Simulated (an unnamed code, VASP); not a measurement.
Two plane-wave programs on NaH

POSCAR

```
NaH
1.0
   -0.0898886864      2.3970316378      2.5648238524
    2.3970316378     -0.0898886864      2.5648238524
    2.3071429514      2.3071429514      0.0000000000
Na H
1 1
Direct
    0.0000000000      0.0000000000      0.0000000000
    0.5000000000      0.5000000000      0.5000000000
```

The input INCAR.step1:

```
PREC     = Accurate       # precision mode
ENCUT    = 520            # plane-wave cutoff, eV
ISMEAR   = -1             # smearing method
SIGMA    = 0.2            # smearing width, eV
LREAL    = F              # projectors in reciprocal space
LASPH    = T              # aspherical terms in the spheres
NELM     = 60             # most SCF steps
NBANDS   = 11             # bands
GGA      = PE             # functional
ALGO     = Normal         # electronic algorithm
EDIFF    = 1E-4           # SCF threshold, eV
LWAVE    = T              # write WAVECAR
LCHARG   = F              # write CHGCAR
```

INCAR.step2

```
PREC     = Accurate       # precision mode
ENCUT    = 520            # plane-wave cutoff, eV
EDIFF    = 1E-6           # SCF threshold, eV
ISMEAR   = -1             # smearing method
SIGMA    = 0.2            # smearing width, eV
LREAL    = F              # projectors in reciprocal space
LASPH    = T              # aspherical terms in the spheres
NELM     = 60             # most SCF steps
ALGO     = Normal         # electronic algorithm
ISIF     = 2              # what is computed and relaxed
LWAVE    = F              # write WAVECAR
LCHARG   = F              # write CHGCAR
METAGGA  = R2SCAN         # meta-GGA
LMIXTAU  = T            
NBANDS   = 11             # bands
ISTART   = 1
```

The input KPOINTS:

```
Automatic mesh
0
Gamma
  8 8 8
```

Input for the unnamed code:

```yaml
crystal:
  lattice:
    - [-0.0898886864, 2.3970316378, 2.5648238524]
    - [2.3970316378, -0.0898886864, 2.5648238524]
    - [2.3071429514, 2.3071429514, 0.0]
  atoms:
    - { symbol: Na, position: [0.0, 0.0, 0.0] }
    - { symbol: H, position: [0.5, 0.5, 0.5] }
basis:
  ecutwfc: 520.0
kpoints:
  mp_grid: { grid: [8, 8, 8] }
hamiltonian:
  xc: r2scan
scf:
  occupations: { method: fermi_dirac, width: 0.2 }
output:
  forces: true
  stress: true
  eigenvalues: true
```

Change from the starting cell: engineering shear strain xy -0.0750, normal strain along z +0.0700.

Alike in both runs: task single point; functional r2SCAN; k mesh 8 × 8 × 8; occupations fermi-dirac, width 0.2 eV; no spin polarisation.

|  | VASP | unnamed code |
| --- | --- | --- |
| version | VASP 6.6.1 | unnamed code |
| potentials or method | VASP PAW PBE potentials, release 64 (Na_pv, H) | scalar-relativistic, plane waves, PAW |
| plane-wave cutoff (eV) | 520 | 520 |
| valence electrons in the cell | 8 | 10 |

|  | VASP | unnamed code | unnamed code less VASP |
| --- | --- | --- | --- |
| gap on the k mesh at the Fermi level (eV) | 3.99 | 3.98 | -0.015 |
| least direct gap on the mesh (eV) | 4.97 | 4.96 | -0.014 |
| pressure (GPa) | -1.6 | -1.3 | +0.31 |
| traceless stress, the component that is largest in VASP (GPa) | 1.95 | 1.92 | -0.037 |

VASP's potentials were made for PBE, not for r2SCAN. VASP's potentials hold 8 valence electrons a cell and the unnamed code's 10, so a difference there can come from the potentials and not from the codes.

How long it took:

|  | unnamed code | VASP |
| --- | --- | --- |
| wall time | 3.6 s | not given |
| run on | 1 thread | 1 core |
| processor | Arm Neoverse V2 | AMD EPYC 7R13 (Zen 3) |
| launch command | `dft run input.yaml --threads 1 --pin off --max-ram 2048MiB --backend cpu --events-out ev --progress --plain --runs-dir out` | `mpirun -np 1 vasp_std > vasp.out` |

Each time is that of a single run on a host shared with other jobs, which can slow it. A time includes anything else that the run computed. The unnamed code was a development build.
